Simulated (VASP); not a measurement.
CsI, 2 atoms in the cell. Symmetry: Immm, No. 71, orthorhombic system. The conventional cell has a = 5.367 Å, b = 5.643 Å, c = 7.786 Å, α = 90.00°, β = 90.00°, γ = 90.00°. Within 5.1 Å of Cs (site symmetry mmm) lie 6 I at 3.89 Å. I (site symmetry mmm) has 6 Cs at 3.89 Å within 5.1 Å.  This cell differs from its parent crystal: shear xy strain -5.0%.

| Property | Result |
| --- | --- |
| Program | VASP 6.6.1 |
| Task | single point |
| Functional | r2SCAN |
| Potentials or basis | VASP PAW PBE potentials, release 64 (Cs_sv, I) |
| Cutoff | 550 eV |
| k mesh | 6 × 6 × 6 |
| Occupations | gaussian, width 0.01 eV |
| Spin | no spin polarisation |
| Dipole correction | no |
| Further INCAR settings | ALGO = Normal; EDIFF = 1e-06; NBANDS = 15 |

Potentials or basis: VASP PAW PBE potentials, release 64 (Cs_sv, I).

The run is started by

```bash
$ cat potpaw_PBE.64/Cs_sv/POTCAR potpaw_PBE.64/I/POTCAR > POTCAR
$ cp INCAR.step1 INCAR
$ mpirun -np 1 vasp_std > vasp.out
$ cp INCAR.step2 INCAR
$ mpirun -np 1 vasp_std > vasp.out
```

Hardware: 1 thread of Intel Xeon 8259CL, on a shared host.

Task: Estimate the wall time of this run.

Result: It took 8.6 min on 1 thread of Intel Xeon 8259CL, on a shared host, peak memory 0.34 GiB. Counts: k points 46.
